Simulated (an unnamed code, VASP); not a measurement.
One calculation of LiTaO2, two programs

Contents of INCAR:

```
PREC = Accurate
ENCUT = 520
EDIFF = 1E-6
ISMEAR = 0
SIGMA = 0.1
LREAL = F
LASPH = T
NELM = 80
ALGO = Normal
ISIF = 2
LWAVE = F
LCHARG = T
GGA = PE
LELF = T
LVHAR = T
NBANDS = 21
```

KPOINTS

```
regular mesh
0
Gamma
  6 6 6
```

The input POSCAR:

```
LiTaO2
1.0
    1.5355808600      0.8865680200      5.5532108100
   -1.5355808600      0.8865680200      5.5532108100
    0.0000000000     -1.7731360400      5.5532108100
Li Ta O
1 1 2
Direct
    0.0000000000      0.0000000000      0.0000000000
    0.5000000000      0.5000000000      0.5000000000
    0.2328999900      0.2328999900      0.2328999900
    0.7671000100      0.7671000100      0.7671000100
```

Input for the unnamed code:

```yaml
crystal:
  lattice:
    - [1.53558086, 0.88656802, 5.55321081]
    - [-1.53558086, 0.88656802, 5.55321081]
    - [0.0, -1.77313604, 5.55321081]
  atoms:
    - { symbol: Li, position: [0.0, 0.0, 0.0] }
    - { symbol: Ta, position: [0.5, 0.5, 0.5] }
    - { symbol: O, position: [0.23289999, 0.23289999, 0.23289999] }
    - { symbol: O, position: [0.76710001, 0.76710001, 0.76710001] }
basis:
  ecutwfc: 420
kpoints:
  mp_grid: { grid: [6, 6, 6] }
hamiltonian:
  xc: pbe
scf:
  occupations: { method: gaussian, width: 0.1 }
  lower_state_search: "off"
output:
  forces: true
  stress: true
  eigenvalues: true
```

Change from the starting cell: species swapped into the RbPrS2 type (R-3m, No. 166).

Alike in both runs: task single point; functional PBE; k mesh 6 × 6 × 6; occupations gaussian, width 0.1 eV; no spin polarisation.

|  | VASP | unnamed code |
| --- | --- | --- |
| version | VASP 6.6.1 | unnamed code |
| potentials or method | VASP PAW PBE potentials, release 64 (Li_sv, Ta_pv, O) | scalar-relativistic, plane waves, PAW |
| plane-wave cutoff (eV) | 520 | 420 |
| valence electrons in the cell | 26 | 28 |

|  | VASP | unnamed code | unnamed code less VASP |
| --- | --- | --- | --- |
| gap on the k mesh at the Fermi level (eV) | none | none | - |
| rms of the force components (eV/Å) | 1.420 | 1.396 | -0.0246 |

Atom by atom the forces differ by 0.025 eV/Å (rms over components). A gap of «none» marks a metal or a gap that the smearing closes. VASP's potentials hold 26 valence electrons a cell and the unnamed code's 28, so a difference there can come from the potentials and not from the codes.

The k mesh is coarse, so the values compare programs but aren't converged. Spin-orbit coupling is off throughout. Noted on VASP's run: the cutoff is under 1.25 times that of the potentials, so the pressure is a little rough.

How long it took:

- unnamed code: 2.5 s of wall time on 1 thread of an Intel Xeon Platinum 8259CL (Skylake/Cascade Lake), started by `dft run input.yaml --threads 1 --pin off --max-ram 2560MiB --backend cpu --events-out ev --progress --plain --runs-dir out`.

Each time is that of a single run on a host shared with other jobs, which can slow it. A time includes anything else that the run computed. The unnamed code was a development build.
